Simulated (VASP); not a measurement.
CoF, 2 atoms in the cell. Symmetry: P-6m2, No. 187, hexagonal system. Conventional cell: a = 2.413 Å, b = 2.413 Å, c = 3.941 Å, α = 90.00°, β = 90.00°, γ = 120.00°. Within 3.2 Å of Co (site symmetry -6m2) lie 6 F at 2.41 Å and 6 Co at 2.41 Å. F (site symmetry -6m2) has 6 Co at 2.41 Å and 6 F at 2.41 Å within 3.2 Å. 

| Quantity | Value |
| --- | --- |
| Program | VASP 6.6.1 |
| Task | single point |
| Functional | PBE |
| Potentials or basis | VASP PAW PBE potentials, release 64 (Co, F) |
| Cutoff | 600 eV |
| k mesh | 10 × 10 × 5 |
| Occupations | fermi-dirac, width 0.1 eV |
| Spin | no spin polarisation |
| Dipole correction | no |
| Further INCAR settings | ALGO = Normal; EDIFF = 1e-06; NBANDS = 15 |

Potentials or basis: VASP PAW PBE potentials, release 64 (Co, F).

Run with:

```console
$ cat potpaw_PBE.64/Co/POTCAR potpaw_PBE.64/F/POTCAR > POTCAR
$ mpirun -np 1 vasp_std > vasp.out
```

Hardware: 1 thread of Intel Xeon 8481C, with other jobs on the host.

Q: How long does it take, and how much memory?

A: Wall time 13 s on 1 thread of Intel Xeon 8481C, with other jobs on the host, peak memory 0.14 GiB. Counts: scf iterations 16, k points 42.
